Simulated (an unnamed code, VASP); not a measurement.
# Re in VASP and in the unnamed code

```
Re
1.0
    -1.56071    1.56071    1.56071
     1.56071   -1.56071    1.56071
     1.56071    1.56071   -1.56071
Re
1
Direct
  0.00000 0.00000 0.00000
```

Alike in both runs: functional revPBE; k mesh 14 × 14 × 14; occupations fermi-dirac, width 0.1 eV; no spin polarisation.

The unnamed code relaxed the structure, and its values are those at the end. VASP's run is a single point on that final structure, the one shown.

|  | VASP | unnamed code |
| --- | --- | --- |
| version | VASP 6.6.1 | unnamed code |
| potentials or method | VASP PAW PBE potentials, release 64 (Re) | plane waves (420 eV) with PAW, scalar-relativistic |
| plane-wave cutoff (eV) | 600 | 420 |
| valence electrons in the cell | 7 | 15 |

```csv
,VASP,unnamed code,unnamed code less VASP
pressure (GPa),-0.5,0.0,+0.50
```

VASP's potentials were made for PBE, not for revPBE. VASP's potentials hold 7 valence electrons a cell and the unnamed code's 15, so a difference there can come from the potentials and not from the codes.

Neither program's run includes spin-orbit coupling.

Time and hardware:

|  | VASP | unnamed code |
| --- | --- | --- |
| wall time | not given | 2.3 s |
| run on | 1 core | 2 threads |
| processor | Intel Xeon 8259CL | Arm Neoverse V2 |
| launch command | `mpirun -np 1 vasp_std > vasp.out` | not recorded |

Each run was timed once on a host shared with other jobs, which can slow it. The unnamed code's time covers its whole relaxation, of 5 steps. The unnamed code was a development build.
